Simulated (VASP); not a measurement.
# Se (P6/mmm) in VASP: notebook

Se is run at these levels: PBE; tasks: single point.

Program: VASP 6.6.1. These are calculated values, not measurements. Logs are shortened: lines on timing, memory, paths and dates and some standing lists are left out, and cuts for length are marked.

## 1. The cell of the first run

Symmetry: P6/mmm, No. 191, hexagonal system. The conventional cell has a = 2.316 Å, b = 2.316 Å, c = 2.155 Å, α = 90.00°, β = 90.00°, γ = 120.00°. Se (site symmetry 6/mmm) has 8 Se at 2.15 to 2.32 Å within 2.9 Å.

This isn't the form of Se at room conditions, which is trigonal, of chains.

## 2. Single point, PBE

The input, INCAR:

```
SYSTEM = Se
PREC     = Accurate       ! precision mode
ENCUT    = 500            ! plane-wave cutoff, eV
EDIFF    = 1E-6           ! SCF threshold, eV
ISMEAR   = -1             ! smearing method
SIGMA    = 0.1            ! smearing width, eV
LREAL    = .FALSE.        ! projectors in reciprocal space
LASPH    = .TRUE.         ! aspherical terms in the spheres
NELM     = 120            ! most SCF steps
ALGO     = Normal         ! electronic algorithm
ISIF     = 2              ! what is computed and relaxed
LWAVE    = .FALSE.        ! write WAVECAR
LCHARG   = .FALSE.        ! write CHGCAR
GGA      = PE             ! functional
NBANDS   = 9              ! bands
GGA_COMPAT= .FALSE.
```

The input, KPOINTS:

```
Automatic mesh
0
G
  16 16 15
  0 0 0
```

The input, POSCAR:

```
Se
1.0
    2.3164480297      0.0000000000      0.0000000000
   -1.1582240149      2.0061028403      0.0000000000
    0.0000000000      0.0000000000      2.1549209188
Se
1
Direct
    0.0000000000      0.0000000000      0.0000000000
```

Potentials or basis: VASP PAW PBE potentials, release 64 (Se).

On the command line:

```console
$ cat potpaw_PBE.64/Se/POTCAR > POTCAR
$ mpirun -np 1 vasp_std > vasp.out
```

OUTCAR:

```text
SYSTEM = Se
   PREC = Accurate
   ENCUT = 500
   EDIFF = 1E-6
   ISMEAR = -1
   LREAL = .FALSE.
   LASPH = .TRUE.
   NELM = 120
   ISIF = 2
   GGA = PE

 ion  position               nearest neighbor table
   1  0.000  0.000  0.000-

  LATTYP: Found a hexagonal cell.
 ALAT       =     2.3164480297
 C/A-ratio  =     0.9302694864

  Lattice vectors:

 A1 = (   2.3164480297,   0.0000000000,   0.0000000000)
 A2 = (  -1.1582240149,   2.0061028403,   0.0000000000)
 A3 = (   0.0000000000,   0.0000000000,   2.1549209188)

Analysis of symmetry for initial positions (statically):
=====================================================================
 Subroutine PRICEL returns:
 Original cell was already a primitive cell.

 Routine SETGRP: Setting up the symmetry group for a
 hexagonal supercell.

 Subroutine GETGRP returns: Found 24 space group operations
 (whereof 24 operations were pure point group operations)
 out of a pool of 24 trial point group operations.

The static configuration has the point symmetry D_6h.

Analysis of symmetry for dynamics (positions and initial velocities):
=====================================================================
 Subroutine PRICEL returns:
 Original cell was already a primitive cell.

 Routine SETGRP: Setting up the symmetry group for a
 hexagonal supercell.

 Subroutine GETGRP returns: Found 24 space group operations
 (whereof 24 operations were pure point group operations)
 out of a pool of 24 trial point group operations.

The dynamic configuration has the point symmetry D_6h.

 Subroutine INISYM returns: Found 24 space group operations
 (whereof 24 operations are pure point group operations),
 and found     1 'primitive' translations

----------------------------------------------------------------------------------------

                                     Primitive cell

  volume of cell :      10.0140

  direct lattice vectors                    reciprocal lattice vectors
     2.316448030  0.000000000  0.000000000     0.431695418  0.249239466  0.000000000
    -1.158224015  2.006102840  0.000000000     0.000000000  0.498478931  0.000000000
     0.000000000  0.000000000  2.154920919     0.000000000  0.000000000  0.464054152

  length of vectors
     2.316448030  2.316448030  2.154920919     0.498478931  0.498478931  0.464054152

  position of ions in fractional coordinates (direct lattice)
     0.000000000  0.000000000  0.000000000

  ion indices of the primitive-cell ions
[... 71 lines left out ...]
   LASPH  =      T    aspherical Exc in radial PAW
   ENCUT  =  500.0 eV  36.75 Ry    6.06 a.u.   4.22  4.22  3.93*2*pi/ulx,y,z
   NELM   =    120;   NELMIN=  2; NELMDL= -5     # of ELM steps
   EDIFF  = 0.1E-05   stopping-criterion for ELM
   LREAL  =      F    real-space projection
   EDIFFG = 0.1E-04   stopping-criterion for IOM
   NSW    =      0    number of steps for IOM
   IBRION =     -1    ionic relax: 0-MD 1-quasi-New 2-CG
   NFREE  =      0    steps in history (QN), initial steepest desc. (CG)
   ISIF   =      2    stress and relaxation
   ISYM   =      2    0-nonsym 1-usesym 2-fastsym
   POTIM  = 0.5000    time-step for ionic-motion
   TEBEG  =    0.0;   TEEND  =   0.0 temperature during run
   PSTRESS=    0.0 pullay stress
   NELECT =       6.0000    total number of electrons
   NUPDOWN=      -1.0000    fix difference up-down
   EMIN   =  10.00;   EMAX   =-10.00  energy-range for DOS
   EFERMI =   0.00;   METHOD = LEGACY
   ISMEAR =    -1;   SIGMA  =   0.10  broadening in eV -4-tet -1-fermi 0-gaus
   EFERMI_NEDOS =   21; number of points for ismear=-14 and -15
   IALGO  =     38    algorithm
   IMIX   =      4    mixing-type and parameters
     AMIX     =   0.40;   BMIX     =  1.00
     AMIX_MAG =   1.60;   BMIX_MAG =  1.00
  volume/ion in A,a.u.               =      10.01        67.58
  Fermi-wavevector in a.u.,A,eV,Ry     =   1.380139  2.608085 25.916162  1.904784
  Thomas-Fermi vector in A             =   2.505044
   LORBIT       =      0    0 simple, 1 ext, 2 COOP (PROOUT), +10 PAW based schemes
   GGA     = PE    functional components
   LHFCALC =     F    Hartree Fock is set to
   AEXX    =    0.0000 exact exchange contribution
   IVDW    =     0    specifies the selected vdW correction
   LEPSILON=     F    determine dielectric tensor
   LRPA    =     F    only Hartree local field effects (RPA)
 non-spin polarized calculation
  energy-cutoff  :      500.00
  volume of cell :       10.01
 maximum number of plane-waves:       266
 NGX is ok and might be reduce to    18

 number of electron       5.9999998 magnetization

 Free energy of the ion-electron system (eV)
  ---------------------------------------------------
  ext. energy  EPLUGINS =         0.00000000
  ---------------------------------------------------
  free energy    TOTEN  =         2.27570524 eV

  energy without entropy =        2.28937383  energy(sigma->0) =        2.28253953

 E-fermi :  17.8014     XC(G=0): -14.0236

 val. band max:       17.7304856156   @ k =   0.2500   0.0625   0.0667
 cond. band min:      17.8364177031   @ k =   0.4375   0.1250   0.4000
 fundamental gap:      0.1059320874
 Fermi energy:        17.8014473366

 k-point     1 :       0.0000    0.0000    0.0000
  band No.  band energies     occupation
      1      -8.6220      2.00000
      2      21.8259      0.00000
      3      24.2526      0.00000
      4      24.2526      0.00000
      5      24.9884      0.00000
      6      30.7680      0.00000
      7      30.7680      0.00000
      8      33.2474      0.00000
      9      36.2396      0.00000
[... 265 lines left out ...]
 k-point    24 :       0.2500    0.1875    0.0000
  band No.  band energies     occupation
      1      -3.2736      2.00000
      2       8.3272      2.00000
      3      11.5848      2.00000
      4      26.7624      0.00000
      5      30.3659      0.00000
      6      33.0359      0.00000
      7      37.3793      0.00000
      8      39.3893      0.00000
      9      43.0130      0.00000

 [... further k-points ...]
[... 5 lines left out ...]
  --------------------------------------------------------------------------------------
  -------------------------------------------------------------------------------------
  Total       17.5294567     17.5294567     17.5417137     -0.0000000      0.0000000      0.0000000
  in kB     2804.6065671   2804.6065672   2806.5676218     -0.0000001      0.0000000      0.0000000
  external PRESSURE =    2805.2602521 kB  Pullay stress =       0.0000000 kB

 VOLUME and BASIS-vectors are now :
 -----------------------------------------------------------------------------
  energy-cutoff  :      500.00
  volume of cell :       10.01
      direct lattice vectors                 reciprocal lattice vectors
     2.316448030  0.000000000  0.000000000     0.431695418  0.249239466  0.000000000
    -1.158224015  2.006102840  0.000000000     0.000000000  0.498478931  0.000000000
     0.000000000  0.000000000  2.154920919     0.000000000  0.000000000  0.464054152

 POSITION                                       TOTAL-FORCE (eV/Angst)
 -----------------------------------------------------------------------------------
      0.00000      0.00000      0.00000         0.000000      0.000000      0.000000
 -----------------------------------------------------------------------------------
    total drift:                                0.000000      0.000000     -0.000000

  FREE ENERGIE OF THE ION-ELECTRON SYSTEM (eV)
  ---------------------------------------------------
  free  energy   TOTEN  =         2.2757052355 eV

  energy  without entropy=        2.2893738280  energy(sigma->0) =        2.28253953
```

OSZICAR:

```text
N       E                     dE             d eps       ncg     rms          rms(c)
DAV:   1     0.136654859598E+02    0.13665E+02   -0.34314E+03  4496   0.598E+02
DAV:   2     0.233354649168E+01   -0.11332E+02   -0.10908E+02  6012   0.853E+01
DAV:   3     0.219502331576E+01   -0.13852E+00   -0.13800E+00  5098   0.806E+00
DAV:   4     0.219492557711E+01   -0.97739E-04   -0.97733E-04  5858   0.216E-01
DAV:   5     0.219492556050E+01   -0.16610E-07   -0.14799E-07  4947   0.238E-03    0.165E+01
DAV:   6     0.224863202880E+01    0.53706E-01   -0.10805E-02  4930   0.646E-01    0.997E+00
DAV:   7     0.227543502830E+01    0.26803E-01   -0.17537E-02  4985   0.872E-01    0.157E-01
DAV:   8     0.227570148445E+01    0.26646E-03   -0.51826E-04  4869   0.145E-01    0.310E-02
DAV:   9     0.227570447164E+01    0.29872E-05   -0.12947E-05  5691   0.242E-02    0.688E-03
DAV:  10     0.227570523545E+01    0.76381E-06   -0.27378E-07  2884   0.400E-03
   1 F= 0.22757052E+01 E0= 0.22825395E+01  d E =-.136686E-01
```

Run time: 15 s. Hardware: 1 thread of Intel Xeon (Emerald Rapids), shared host; peak memory 0.13 GiB.

Results:

* Free energy: 2.2757 eV
* Pressure: 280.5 GPa
* Band gap on the k mesh: zero (bands 3 and 4 overlap by 18.31 eV)

Levels at points of the mesh, in eV from the Fermi level:
| k point | band 1 | band 2 | band 3 | band 4 | band 5 | band 6 | band 7 | band 8 |
| --- | --- | --- | --- | --- | --- | --- | --- | --- |
| (0.00, 0.00, 0.00) | -26.42 | 4.02 | 6.45 | 6.45 | 7.19 | 12.97 | 12.97 | 15.45 |
| (0.50, 0.00, 0.00) | -18.17 | -15.72 | -0.44 | 4.67 | 10.59 | 17.28 | 17.86 | 18.50 |

Caveat: the cell stands under pressure.

## 3. Single point, PBE (8.90 Å³/atom)

This run uses another cell than the first one, of 8.90 Å³/atom.

The input, INCAR:

```
PREC = Accurate
ENCUT = 500
EDIFF = 1E-6
ISMEAR = -1
SIGMA = 0.1
LREAL = F
LASPH = T
NELM = 120
ALGO = Normal
ISIF = 2
LWAVE = F
LCHARG = F
GGA = PE
NBANDS = 9
GGA_COMPAT = F
```

The input, KPOINTS:

```
regular mesh
0
Gamma
  16 16 15
```

The input, POSCAR:

```
Se
1.0
    2.2270273108      0.0000000000      0.0000000000
   -1.1135136554      1.9286622260      0.0000000000
    0.0000000000      0.0000000000      2.0723964945
Se
1
Direct
    0.0000000000      0.0000000000      0.0000000000
```

Potentials or basis: VASP PAW PBE potentials, release 64 (Se).

On the command line:

```console
$ cat potpaw_PBE.64/Se/POTCAR > POTCAR
$ mpirun -np 1 vasp_std > vasp.out
```

OUTCAR:

```text
PREC = Accurate
   ENCUT = 500
   EDIFF = 1E-6
   ISMEAR = -1
   LREAL = F
   LASPH = T
   NELM = 120
   ISIF = 2
   GGA = PE

 ion  position               nearest neighbor table
   1  0.000  0.000  0.000-

  LATTYP: Found a hexagonal cell.
 ALAT       =     2.2270273108
 C/A-ratio  =     0.9305662685

  Lattice vectors:

 A1 = (   2.2270273108,   0.0000000000,   0.0000000000)
 A2 = (  -1.1135136554,   1.9286622260,   0.0000000000)
 A3 = (   0.0000000000,   0.0000000000,   2.0723964945)

[... 456 lines left out ...]
      1      -2.3099      2.00000
      2      10.2845      2.00000
      3      13.4524      2.00000
      4      30.6105      0.00000
      5      33.4777      0.00000
      6      36.6845      0.00000
      7      41.1879      0.00000
      8      43.6164      0.00000
      9      46.9763      0.00000

 [... further k-points ...]
[... 5 lines left out ...]
  --------------------------------------------------------------------------------------
  -------------------------------------------------------------------------------------
  Total       22.8045054     22.8045054     22.8480144      0.0000000     -0.0000000      0.0000000
  in kB     4104.6551263   4104.6551259   4112.4864416      0.0000000     -0.0000000      0.0000000
  external PRESSURE =    4107.2655646 kB  Pullay stress =       0.0000000 kB

 VOLUME and BASIS-vectors are now :
 -----------------------------------------------------------------------------
  energy-cutoff  :      500.00
  volume of cell :        8.90
      direct lattice vectors                 reciprocal lattice vectors
     2.227027311  0.000000000  0.000000000     0.449029069  0.259247054  0.000000000
    -1.113513655  1.928662226  0.000000000     0.000000000  0.518494108  0.000000000
     0.000000000  0.000000000  2.072396494     0.000000000  0.000000000  0.482533146

 POSITION                                       TOTAL-FORCE (eV/Angst)
 -----------------------------------------------------------------------------------
      0.00000      0.00000      0.00000         0.000000      0.000000      0.000000
 -----------------------------------------------------------------------------------
    total drift:                                0.000000      0.000000      0.000000

  FREE ENERGIE OF THE ION-ELECTRON SYSTEM (eV)
  ---------------------------------------------------
  free  energy   TOTEN  =         4.6353121885 eV

  energy  without entropy=        4.6448296376  energy(sigma->0) =        4.64007091
```

stdout:

```text
POSCAR found type information on POSCAR Se
 POSCAR found :  1 types and       1 ions
 scaLAPACK will be used
 LDA part: xc-table for (Slater+PW92), standard interpolation
 POSCAR, INCAR and KPOINTS ok, starting setup
 FFT: planning ... GRIDC
 FFT: planning ... GRID_SOFT
 FFT: planning ... GRID
 WAVECAR not read
 entering main loop
```

It took 10 s on 1 thread of Intel Xeon 8481C, shared host; peak memory 0.13 GiB.

What came out:

```
Free energy            : 4.6353 eV
Pressure               : 410.7 GPa
Band gap on the k mesh : zero (bands 3 and 4 overlap by 19.91 eV)
```

Stress tensor (GPa, compression positive):
```
410.47   0.00   0.00
  0.00 410.47   0.00
  0.00   0.00 411.25
```

Levels at points of the mesh, in eV from the Fermi level:
```csv
k point,band 1,band 2,band 3,band 4,band 5,band 6,band 7
"(0.00, 0.00, 0.00)",-28.67,4.48,7.21,7.57,7.57,13.33,13.33
"(0.50, 0.00, 0.00)",-19.19,-17.55,-0.43,4.55,12.27,17.95,18.26
```

Caveat: the cell stands under pressure.

The gap in the log of VASP goes by the Fermi energy; the results here count the filled bands.